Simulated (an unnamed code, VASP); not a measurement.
## Two plane-wave programs on BaTiO3

INCAR

```
SYSTEM = BaTiO3
PREC = Accurate
ENCUT = 1340
EDIFF = 1E-6
ISMEAR = -1
SIGMA = 0.05
LREAL = .False.
LASPH = .True.
NELM = 120
ALGO = Normal
ISIF = 2
LWAVE = .False.
LCHARG = .True.
GGA = PE
LELF = .True.
LVHAR = .True.
NBANDS = 28
GGA_COMPAT = .False.
```

File KPOINTS:

```
Automatic mesh
0
Gamma
  7 7 7
  0 0 0
```

Contents of POSCAR:

```
BaTiO3
1.0
    4.0325305745      0.0000000000      0.0000000000
    0.0000000000      4.0325305745      0.0000000000
    0.0000000000      0.0000000000      4.0325305745
Ba Ti O
1 1 3
Direct
    0.5000000000      0.5000000000      0.5000000000
    0.0000000000      0.0000000000      0.0000000000
    0.0000000000      0.0000000000      0.5000000000
    0.0000000000      0.5000000000      0.0000000000
    0.5000000000      0.0000000000      0.0000000000
```

Contents of input.yaml:

```yaml
crystal:
  lattice:
    - [4.0325305745, 0.0, 0.0]
    - [0.0, 4.0325305745, 0.0]
    - [0.0, 0.0, 4.0325305745]
  atoms:
    - { symbol: Ba, position: [0.5, 0.5, 0.5] }
    - { symbol: Ti, position: [0.0, 0.0, 0.0] }
    - { symbol: O, position: [0.0, 0.0, 0.5] }
    - { symbol: O, position: [0.0, 0.5, 0.0] }
    - { symbol: O, position: [0.5, 0.0, 0.0] }
hamiltonian:
  xc: pbe
  pseudopotentials: { kind: paw, paw: { folder: soft_1 } }
kpoints:
  mp_grid: { grid: [7, 7, 7] }
scf:
  occupations: { method: fermi_dirac, width: 0.05 }
output:
  forces: true
  stress: true
  eigenvalues: true
```

Alike in both runs: task single point; functional PBE; k mesh 7 × 7 × 7; occupations fermi-dirac, width 0.05 eV; no spin polarisation.

|  | VASP | unnamed code |
| --- | --- | --- |
| version | VASP 6.6.1 | unnamed code |
| potentials or method | VASP PAW PBE potentials, release 64 (Ba_sv, Ti_sv, O_h) | unnamed-code PAW soft_1 |
| plane-wave cutoff (eV) | 1340 | 420 |
| valence electrons in the cell | 40 | 40 |

The unnamed code gave:

| Property | Result |
| --- | --- |
| gap on the k mesh at the Fermi level (eV) | 1.82 |
| least direct gap on the mesh (eV) | 1.89 |
| pressure (GPa) | -1.6 |

Task: Which values does VASP return?

Result: gap on the k mesh at the Fermi level (eV): 1.76; least direct gap on the mesh (eV): 1.87; pressure (GPa): -0.1.

The functional is the same, so the differences come from potentials, cutoffs and numerics.

Neither program's run includes spin-orbit coupling. Noted on the unnamed code's run: odd divisions of the mesh miss points on the zone boundary, where band edges often lie, so the gap on the mesh can be too wide.

Cost of the runs:

- unnamed code: 2.1 s of wall time on 1 thread of an Intel Xeon at 2.3 GHz, started by `dft run input.yaml --threads 1 --pin off --max-ram 3584MiB --backend cpu --events-out ev --progress --plain --runs-dir out`.

Each run was timed once on a host shared with other jobs, which can slow it. A time includes anything else that the run computed. The unnamed code was a development build. These times show the scale of the cost.
